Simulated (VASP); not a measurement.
# PbSe (Fm-3m) in VASP: a series of runs

The runs below take PbSe through single point, with PBE.

Program: VASP 6.6.1. These are calculated values, not measurements. Logs are shortened: lines on timing, memory, paths and dates and some standing lists are left out, and cuts for length are marked.

**1. The cell of the first run**

Symmetry: Fm-3m, No. 225, cubic system. The conventional cell has a = 6.025 Å, b = 6.025 Å, c = 6.025 Å, α = 90.00°, β = 90.00°, γ = 90.00°. Within 4.0 Å of Pb (site symmetry m-3m) lie 6 Se at 3.01 Å. Se (site symmetry m-3m) has 6 Pb at 3.01 Å within 4.0 Å.

**2. Single point, PBE (27.35 Å³/atom)**

INCAR

```
PREC = Accurate
ENCUT = 500
EDIFF = 1E-6
ISMEAR = 0
SIGMA = 0.01
LREAL = F
LASPH = T
NELM = 120
ALGO = Normal
ISIF = 2
LWAVE = F
LCHARG = F
GGA = PE
NBANDS = 17
GGA_COMPAT = F
```

KPOINTS

```
Automatic mesh
0
Gamma
  10 10 10
```

POSCAR

```
PbSe
1.0
    0.0000000000      3.0127285337      3.0127285337
    3.0127285337      0.0000000000      3.0127285337
    3.0127285337      3.0127285337      0.0000000000
Pb Se
1 1
Direct
    0.0000000000      0.0000000000      0.0000000000
    0.5000000000      0.5000000000      0.5000000000
```

Potentials or basis: VASP PAW PBE potentials, release 64 (Pb_d, Se).

On the command line:

```console
cat potpaw_PBE.64/Pb_d/POTCAR potpaw_PBE.64/Se/POTCAR > POTCAR
mpirun -np 1 vasp_std > vasp.out
```

OUTCAR:

```text
PREC = Accurate
   ENCUT = 500
   EDIFF = 1E-6
   ISMEAR = 0
   LREAL = F
   LASPH = T
   NELM = 120
   ISIF = 2
   GGA = PE

 ion  position               nearest neighbor table
   1  0.000  0.000  0.000-   2 3.01   2 3.01   2 3.01   2 3.01   2 3.01   2 3.01
   2  0.500  0.500  0.500-   1 3.01   1 3.01   1 3.01   1 3.01   1 3.01   1 3.01

  LATTYP: Found a face centered cubic cell.
 ALAT       =     6.0254570674

  Lattice vectors:

 A1 = (   0.0000000000,   3.0127285337,   3.0127285337)
 A2 = (   3.0127285337,   0.0000000000,   3.0127285337)
 A3 = (   3.0127285337,   3.0127285337,   0.0000000000)

Analysis of symmetry for initial positions (statically):
=====================================================================
 Subroutine PRICEL returns:
 Original cell was already a primitive cell.

 Routine SETGRP: Setting up the symmetry group for a
 face centered cubic supercell.

 Subroutine GETGRP returns: Found 48 space group operations
 (whereof 48 operations were pure point group operations)
 out of a pool of 48 trial point group operations.

The static configuration has the point symmetry O_h .

Analysis of symmetry for dynamics (positions and initial velocities):
=====================================================================
 Subroutine PRICEL returns:
 Original cell was already a primitive cell.

 Routine SETGRP: Setting up the symmetry group for a
 face centered cubic supercell.

 Subroutine GETGRP returns: Found 48 space group operations
 (whereof 48 operations were pure point group operations)
 out of a pool of 48 trial point group operations.

The dynamic configuration has the point symmetry O_h .

 Subroutine INISYM returns: Found 48 space group operations
 (whereof 48 operations are pure point group operations),
 and found     1 'primitive' translations

----------------------------------------------------------------------------------------

                                     Primitive cell

  volume of cell :      54.6903

  direct lattice vectors                    reciprocal lattice vectors
     0.000000000  3.012728534  3.012728534    -0.165962514  0.165962514  0.165962514
     3.012728534  0.000000000  3.012728534     0.165962514 -0.165962514  0.165962514
     3.012728534  3.012728534  0.000000000     0.165962514  0.165962514 -0.165962514

  length of vectors
     4.260641552  4.260641552  4.260641552     0.287455506  0.287455506  0.287455506

  position of ions in fractional coordinates (direct lattice)
     0.000000000  0.000000000  0.000000000
     0.500000000  0.500000000  0.500000000

  ion indices of the primitive-cell ions
   primitive index   ion index
                 1           1
                 2           2

----------------------------------------------------------------------------------------

 KPOINTS: Automatic mesh

Automatic generation of k-mesh.
 Grid dimensions read from file:
 generate k-points for:   10   10   10

 Generating k-lattice:

  Cartesian coordinates                     Fractional coordinates (reciprocal lattice)
    -0.016596251  0.016596251  0.016596251     0.100000000  0.000000000  0.000000000
     0.016596251 -0.016596251  0.016596251     0.000000000  0.100000000  0.000000000
     0.016596251  0.016596251 -0.016596251     0.000000000  0.000000000  0.100000000

  Length of vectors
     0.028745551  0.028745551  0.028745551

  Shift w.r.t. Gamma in fractional coordinates (k-lattice)
     0.000000000  0.000000000  0.000000000

 Subroutine IBZKPT returns following result:
 ===========================================

 Found     47 irreducible k-points:

 Following reciprocal coordinates:
            Coordinates               Weight
  0.000000  0.000000  0.000000      1.000000
  0.100000  0.000000  0.000000      8.000000
  0.200000  0.000000  0.000000      8.000000
  0.300000  0.000000  0.000000      8.000000
  0.400000  0.000000  0.000000      8.000000
  0.500000  0.000000  0.000000      4.000000
[... 16 lines left out ...]
  0.300000  0.300000  0.000000      6.000000
  0.400000  0.300000  0.000000     24.000000
 [... further k-points ...]
   k-points           NKPTS =     47   k-points in BZ     NKDIM =     47   number of bands    NBANDS=     17
   number of dos      NEDOS =    301   number of ions     NIONS =      2
   total plane-waves  NPLWV =  32768
   dimension x,y,z NGX =    32 NGY =   32 NGZ =   32
   dimension x,y,z NGXF=    64 NGYF=   64 NGZF=   64
   ions per type =               1   1
   NGX,Y,Z   is equivalent  to a cutoff of  12.49, 12.49, 12.49 a.u.
   NGXF,Y,Z  is equivalent  to a cutoff of  24.97, 24.97, 24.97 a.u.
 SYSTEM =  unknown system
   PREC   = accura    normal or accurate (medium, high low for compatibility)
   ISTART =      0    job   : 0-new  1-cont  2-samecut
   ICHARG =      2    charge: 1-file 2-atom 10-const
   ISPIN  =      1    spin polarized calculation?
   LNONCOLLINEAR =      F non collinear calculations
   LSORBIT =      F    spin-orbit coupling
   LASPH  =      T    aspherical Exc in radial PAW
   ENCUT  =  500.0 eV  36.75 Ry    6.06 a.u.   7.77  7.77  7.77*2*pi/ulx,y,z
   NELM   =    120;   NELMIN=  2; NELMDL= -5     # of ELM steps
   EDIFF  = 0.1E-05   stopping-criterion for ELM
   LREAL  =      F    real-space projection
   EDIFFG = 0.1E-04   stopping-criterion for IOM
   NSW    =      0    number of steps for IOM
   IBRION =     -1    ionic relax: 0-MD 1-quasi-New 2-CG
   NFREE  =      0    steps in history (QN), initial steepest desc. (CG)
   ISIF   =      2    stress and relaxation
   ISYM   =      2    0-nonsym 1-usesym 2-fastsym
   POTIM  = 0.5000    time-step for ionic-motion
   TEBEG  =    0.0;   TEEND  =   0.0 temperature during run
   PSTRESS=    0.0 pullay stress
   NELECT =      20.0000    total number of electrons
   NUPDOWN=      -1.0000    fix difference up-down
   EMIN   =  10.00;   EMAX   =-10.00  energy-range for DOS
   EFERMI =   0.00;   METHOD = LEGACY
   ISMEAR =     0;   SIGMA  =   0.01  broadening in eV -4-tet -1-fermi 0-gaus
   EFERMI_NEDOS =   21; number of points for ismear=-14 and -15
   IALGO  =     38    algorithm
   IMIX   =      4    mixing-type and parameters
     AMIX     =   0.40;   BMIX     =  1.00
     AMIX_MAG =   1.60;   BMIX_MAG =  1.00
  volume/ion in A,a.u.               =      27.35       184.53
  Fermi-wavevector in a.u.,A,eV,Ry     =   1.170707  2.212315 18.647527  1.370555
  Thomas-Fermi vector in A             =   2.307161
   LORBIT       =      0    0 simple, 1 ext, 2 COOP (PROOUT), +10 PAW based schemes
   GGA     = PE    functional components
   LHFCALC =     F    Hartree Fock is set to
   AEXX    =    0.0000 exact exchange contribution
   IVDW    =     0    specifies the selected vdW correction
   LEPSILON=     F    determine dielectric tensor
   LRPA    =     F    only Hartree local field effects (RPA)
 non-spin polarized calculation
 Gauss-broadening in eV      SIGMA  =   0.01
  energy-cutoff  :      500.00
  volume of cell :       54.69
 maximum number of plane-waves:      1411
   NGX = 15   NGY = 15   NGZ = 15

 number of electron      20.0000004 magnetization

 Free energy of the ion-electron system (eV)
  ---------------------------------------------------
  ext. energy  EPLUGINS =         0.00000000
  ---------------------------------------------------
  free energy    TOTEN  =        -8.11288291 eV

  energy without entropy =       -8.11288291  energy(sigma->0) =       -8.11288291

 E-fermi :   5.7824     XC(G=0):  -9.7505

 val. band max:        5.7205027388   @ k =   0.5000   0.0000   0.0000
 cond. band min:       5.8420806167   @ k =   0.5000   0.0000   0.0000
 fundamental gap:      0.1215778779
 Fermi energy:         5.7823752894

 k-point     1 :       0.0000    0.0000    0.0000
  band No.  band energies     occupation
      1     -11.2514      2.00000
      2     -11.2514      2.00000
      3     -11.2514      2.00000
      4     -11.2498      2.00000
      5     -11.2498      2.00000
      6      -8.3387      2.00000
[... 9 lines left out ...]
     16      12.0793      0.00000
     17      13.6883      0.00000

 k-point     2 :       0.1000    0.0000    0.0000
  band No.  band energies     occupation
      1     -11.2530      2.00000
      2     -11.2530      2.00000
      3     -11.2510      2.00000
      4     -11.2472      2.00000
      5     -11.2472      2.00000
      6      -8.2558      2.00000
[... 9 lines left out ...]
     16      12.3214      0.00000
     17      14.5829      0.00000

 k-point     3 :       0.2000    0.0000    0.0000
  band No.  band energies     occupation
      1     -11.2606      2.00000
      2     -11.2606      2.00000
      3     -11.2501      2.00000
      4     -11.2374      2.00000
      5     -11.2374      2.00000
      6      -8.0187      2.00000
[... 9 lines left out ...]
     16      12.9157      0.00000
     17      16.1950      0.00000

 k-point     4 :       0.3000    0.0000    0.0000
  band No.  band energies     occupation
      1     -11.2701      2.00000
      2     -11.2701      2.00000
      3     -11.2494      2.00000
      4     -11.2251      2.00000
      5     -11.2251      2.00000
      6      -7.6708      2.00000
[... 9 lines left out ...]
     16      13.8134      0.00000
     17      17.7234      0.00000

 k-point     5 :       0.4000    0.0000    0.0000
  band No.  band energies     occupation
      1     -11.2777      2.00000
      2     -11.2777      2.00000
      3     -11.2490      2.00000
      4     -11.2151      2.00000
      5     -11.2151      2.00000
      6      -7.3175      2.00000
[... 9 lines left out ...]
     16      14.9476      0.00000
     17      17.0074      0.00000

 k-point     6 :       0.5000    0.0000    0.0000
  band No.  band energies     occupation
      1     -11.2806      2.00000
      2     -11.2806      2.00000
      3     -11.2489      2.00000
      4     -11.2113      2.00000
      5     -11.2113      2.00000
      6      -7.1547      2.00000
[... 9 lines left out ...]
     16      15.7894      0.00000
     17      15.9510      0.00000

 k-point     7 :       0.1000    0.1000    0.0000
  band No.  band energies     occupation
      1     -11.2577      2.00000
      2     -11.2535      2.00000
      3     -11.2476      2.00000
      4     -11.2465      2.00000
      5     -11.2465      2.00000
      6      -8.2270      2.00000
[... 9 lines left out ...]
     16      12.8117      0.00000
     17      14.5743      0.00000

 k-point     8 :       0.2000    0.1000    0.0000
  band No.  band energies     occupation
      1     -11.2684      2.00000
      2     -11.2538      2.00000
      3     -11.2514      2.00000
      4     -11.2403      2.00000
      5     -11.2361      2.00000
      6      -8.0381      2.00000
[... 9 lines left out ...]
     16      13.4712      0.00000
     17      15.4353      0.00000
[... 203 lines left out ...]
      1     -11.3240      2.00000
      2     -11.2607      2.00000
      3     -11.2477      2.00000
      4     -11.2213      2.00000
      5     -11.2080      2.00000
      6      -7.0138      2.00000
[... 9 lines left out ...]
     16      16.1481      0.00000
     17      16.6868      0.00000

 k-point    20 :      -0.4000    0.2000    0.0000
  band No.  band energies     occupation
      1     -11.3149      2.00000
      2     -11.2671      2.00000
      3     -11.2405      2.00000
      4     -11.2236      2.00000
      5     -11.2123      2.00000
      6      -6.9736      2.00000
[... 9 lines left out ...]
     16      14.9006      0.00000
     17      17.4388      0.00000

 k-point    21 :      -0.3000    0.2000    0.0000
  band No.  band energies     occupation
      1     -11.2978      2.00000
      2     -11.2698      2.00000
      3     -11.2405      2.00000
      4     -11.2240      2.00000
      5     -11.2217      2.00000
      6      -7.2003      2.00000
[... 9 lines left out ...]
     16      15.3501      0.00000
     17      16.5814      0.00000

 k-point    22 :      -0.2000    0.2000    0.0000
  band No.  band energies     occupation
      1     -11.2788      2.00000
      2     -11.2690      2.00000
      3     -11.2457      2.00000
      4     -11.2316      2.00000
      5     -11.2241      2.00000
      6      -7.5405      2.00000
[... 9 lines left out ...]
     16      15.3068      0.00000
     17      15.8711      0.00000

 k-point    23 :       0.3000    0.3000    0.0000
  band No.  band energies     occupation
      1     -11.3404      2.00000
      2     -11.2659      2.00000
      3     -11.2347      2.00000
      4     -11.2168      2.00000
      5     -11.2168      2.00000
      6      -7.4048      2.00000
[... 9 lines left out ...]
     16      15.7760      0.00000
     17      16.2715      0.00000

 k-point    24 :       0.4000    0.3000    0.0000
  band No.  band energies     occupation
      1     -11.3623      2.00000
      2     -11.2659      2.00000
      3     -11.2365      2.00000
      4     -11.2111      2.00000
      5     -11.2080      2.00000
      6      -7.1214      2.00000
[... 9 lines left out ...]
     16      16.4564      0.00000
     17      17.2055      0.00000

 [... further k-points ...]

------------------------ aborting loop because EDIFF is reached ----------------------------------------

  FORCE on cell =-STRESS in cart. coord.  units (eV):
  Direction    XX          YY          ZZ          XY          YZ          ZX
  --------------------------------------------------------------------------------------
  -------------------------------------------------------------------------------------
  Total        1.8492814      1.8492814      1.8492814      0.0000000      0.0000000     -0.0000000
  in kB       54.1755810     54.1755810     54.1755810      0.0000000      0.0000000     -0.0000000
  external PRESSURE =      54.1755810 kB  Pullay stress =       0.0000000 kB

 VOLUME and BASIS-vectors are now :
 -----------------------------------------------------------------------------
  energy-cutoff  :      500.00
  volume of cell :       54.69
      direct lattice vectors                 reciprocal lattice vectors
     0.000000000  3.012728534  3.012728534    -0.165962514  0.165962514  0.165962514
     3.012728534  0.000000000  3.012728534     0.165962514 -0.165962514  0.165962514
     3.012728534  3.012728534  0.000000000     0.165962514  0.165962514 -0.165962514

 POSITION                                       TOTAL-FORCE (eV/Angst)
 -----------------------------------------------------------------------------------
      0.00000      0.00000      0.00000         0.000000     -0.000000      0.000000
      3.01273      3.01273      3.01273         0.000000      0.000000     -0.000000
 -----------------------------------------------------------------------------------
    total drift:                                0.000000     -0.000000     -0.000000

  FREE ENERGIE OF THE ION-ELECTRON SYSTEM (eV)
  ---------------------------------------------------
  free  energy   TOTEN  =        -8.1128829077 eV

  energy  without entropy=       -8.1128829077  energy(sigma->0) =       -8.11288291
```

Wall time 44 s (1 thread of Intel Xeon 8481C, shared host); peak memory 0.2 GiB.

What came out:

```yaml
Free_energy: -8.1129 eV
Pressure: 5.4 GPa
Band_gap_on_the_k_mesh: 0.12 eV
```

Caveat: the cell stands under pressure; spin-orbit coupling is left out, which moves the levels of the heavy elements.

**3. Single point, PBE (29.15 Å³/atom)**

This run uses another cell than the first one, of 29.15 Å³/atom.

INCAR

```
SYSTEM = PbSe
  PREC = Accurate
  ENCUT = 500
  EDIFF = 1E-6
  ISMEAR = 0
  SIGMA = 0.01
  LREAL = .False.
  LASPH = .True.
  NELM = 120
  ALGO = Normal
  ISIF = 2
  LWAVE = .False.
  LCHARG = .True.
  GGA = PE
  LELF = .True.
  LVHAR = .True.
  NBANDS = 17
  GGA_COMPAT = .False.
```

KPOINTS

```
regular mesh
0
Gamma
  10 10 10
  0 0 0
```

POSCAR

```
PbSe
1.0
    0.0000000000      3.0775381694      3.0775381694
    3.0775381694      0.0000000000      3.0775381694
    3.0775381694      3.0775381694      0.0000000000
Pb Se
1 1
Direct
    0.0000000000      0.0000000000      0.0000000000
    0.5000000000      0.5000000000      0.5000000000
```

Potentials or basis: VASP PAW PBE potentials, release 64 (Pb_d, Se).

On the command line:

```console
cat potpaw_PBE.64/Pb_d/POTCAR potpaw_PBE.64/Se/POTCAR > POTCAR
mpirun -np 1 vasp_std > vasp.out
```

OUTCAR:

```text
SYSTEM = PbSe
   PREC = Accurate
   ENCUT = 500
   EDIFF = 1E-6
   ISMEAR = 0
   LREAL = .False.
   LASPH = .True.
   NELM = 120
   ISIF = 2
   GGA = PE

 ion  position               nearest neighbor table
   1  0.000  0.000  0.000-   2 3.08   2 3.08   2 3.08   2 3.08   2 3.08   2 3.08
   2  0.500  0.500  0.500-   1 3.08   1 3.08   1 3.08   1 3.08   1 3.08   1 3.08

  LATTYP: Found a face centered cubic cell.
 ALAT       =     6.1550763388

  Lattice vectors:

 A1 = (   0.0000000000,   3.0775381694,   3.0775381694)
 A2 = (   3.0775381694,   0.0000000000,   3.0775381694)
[... 666 lines left out ...]

  FORCE on cell =-STRESS in cart. coord.  units (eV):
  Direction    XX          YY          ZZ          XY          YZ          ZX
  --------------------------------------------------------------------------------------
  -------------------------------------------------------------------------------------
  Total        0.5473765      0.5473765      0.5473765      0.0000000      0.0000000     -0.0000000
  in kB       15.0437601     15.0437601     15.0437601      0.0000000      0.0000000     -0.0000000
  external PRESSURE =      15.0437601 kB  Pullay stress =       0.0000000 kB

 VOLUME and BASIS-vectors are now :
 -----------------------------------------------------------------------------
  energy-cutoff  :      500.00
  volume of cell :       58.30
      direct lattice vectors                 reciprocal lattice vectors
     0.000000000  3.077538169  3.077538169    -0.162467522  0.162467522  0.162467522
     3.077538169  0.000000000  3.077538169     0.162467522 -0.162467522  0.162467522
     3.077538169  3.077538169  0.000000000     0.162467522  0.162467522 -0.162467522

 POSITION                                       TOTAL-FORCE (eV/Angst)
 -----------------------------------------------------------------------------------
      0.00000      0.00000      0.00000        -0.000000      0.000000      0.000000
      3.07754      3.07754      3.07754         0.000000     -0.000000     -0.000000
 -----------------------------------------------------------------------------------
    total drift:                                0.000000     -0.000000     -0.000000

  FREE ENERGIE OF THE ION-ELECTRON SYSTEM (eV)
  ---------------------------------------------------
  free  energy   TOTEN  =        -8.1895058256 eV

  energy  without entropy=       -8.1895058256  energy(sigma->0) =       -8.18950583
```

OSZICAR:

```text
N       E                     dE             d eps       ncg     rms          rms(c)
DAV:   1     0.158368416085E+03    0.15837E+03   -0.94181E+03  1606   0.116E+03
DAV:   2     0.325765071006E+01   -0.15511E+03   -0.14961E+03  1679   0.306E+02
DAV:   3    -0.822024451985E+01   -0.11478E+02   -0.11407E+02  2090   0.888E+01
DAV:   4    -0.847994154502E+01   -0.25970E+00   -0.25955E+00  1993   0.153E+01
DAV:   5    -0.848947257103E+01   -0.95310E-02   -0.95307E-02  2288   0.277E+00    0.274E+00
DAV:   6    -0.819092132003E+01    0.29855E+00   -0.74075E-01  2412   0.579E+00    0.153E+00
DAV:   7    -0.818636149297E+01    0.45598E-02   -0.12278E-01  1962   0.167E+00    0.851E-01
DAV:   8    -0.818994166398E+01   -0.35802E-02   -0.13791E-02  1922   0.126E+00    0.178E-01
DAV:   9    -0.818942070620E+01    0.52096E-03   -0.29364E-03  2425   0.520E-01    0.537E-02
DAV:  10    -0.818949841043E+01   -0.77704E-04   -0.23363E-04  1886   0.870E-02    0.194E-02
DAV:  11    -0.818950581608E+01   -0.74056E-05   -0.57033E-05  2079   0.765E-02    0.842E-03
DAV:  12    -0.818950582556E+01   -0.94797E-08   -0.30894E-06  2031   0.119E-02
   1 F= -.81895058E+01 E0= -.81895058E+01  d E =-.111206E-12
```

It took 34 s on 1 thread of Intel Xeon 8481C, shared host; peak memory 0.2 GiB.

Results:

```
Free energy            : -8.1895 eV
Pressure               : 1.5 GPa
Band gap on the k mesh : 0.35 eV
```

Levels at points of the mesh, in eV from the valence-band top:
```csv
k point,band 7,band 8,band 9,band 10,band 11,band 12,band 13,band 14
"(0.00, 0.00, 0.00)",-6.32,-1.79,-1.79,-1.79,4.69,4.69,4.69,6.56
"(0.50, 0.00, 0.00)",-8.70,-1.39,-1.39,0.00,0.35,1.74,1.74,8.54
"(0.50, 0.50, 0.00)",-7.34,-4.83,-3.12,-3.12,3.78,5.56,5.56,5.99
```

Caveat: spin-orbit coupling is left out, which moves the levels of the heavy elements.
